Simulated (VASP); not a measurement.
Here is a VASP 6.6.1 calculation.

File INCAR:

```
ALGO     = Normal         # electronic algorithm
EDIFF    = 1E-6           # SCF threshold, eV
ENCUT    = 600            # plane-wave cutoff, eV
GGA      = PE             # functional
GGA_COMPAT= False        
ISIF     = 2              # what is computed and relaxed
ISMEAR   = 0              # smearing method
LASPH    = True           # aspherical terms in the spheres
LCHARG   = False          # write CHGCAR
LMAXMIX  = 6              # l up to which the mixer works
LREAL    = False          # projectors in reciprocal space
LWAVE    = False          # write WAVECAR
NBANDS   = 36             # bands
NELM     = 200            # most SCF steps
PREC     = Accurate       # precision mode
SIGMA    = 0.2            # smearing width, eV
```

Contents of KPOINTS:

```
k-points
0
Gamma
  4 4 2
```

Contents of POSCAR:

```
LaHfO
1.0
    4.0463108338      0.0000000000      0.0000000000
    0.0000000000      4.0463108338      0.0000000000
    0.0000000000      0.0000000000      8.7709519593
La Hf O
2 2 2
Direct
    0.0000000000      0.5000000000      0.8591042401
    0.5000000000      0.0000000000      0.1408957599
    0.0000000000      0.5000000000      0.4546667733
    0.5000000000      0.0000000000      0.5453332267
    0.5000000000      0.5000000000      0.0000000000
    0.0000000000      0.0000000000      0.0000000000
```

Potentials or basis: VASP PAW PBE potentials, release 64 (La, Hf_pv, O).

Run with:

```bash
$ cat potpaw_PBE.64/La/POTCAR potpaw_PBE.64/Hf_pv/POTCAR potpaw_PBE.64/O/POTCAR > POTCAR
$ mpirun -np 1 vasp_std > vasp.out
```

(1) Predict the largest force.

(2) Estimate the pressure.

(3) What does it give for the band gap on the k mesh?

## Answers

(1) 0.051 eV/Å.

(2) -0.1 GPa.

(3) zero (bands 27 and 28 overlap by 0.55 eV).

Caveat: the k points lie up to 0.39 Å⁻¹ apart, too coarse for converged energies and pressures of a metal; spin-orbit coupling is left out, which moves the levels of the heavy elements.

The PBE single point behind this (6 atoms in its input) took 1.8 min of wall time on one MPI rank of Intel Xeon 8481C. The host was shared, so the time is rough.
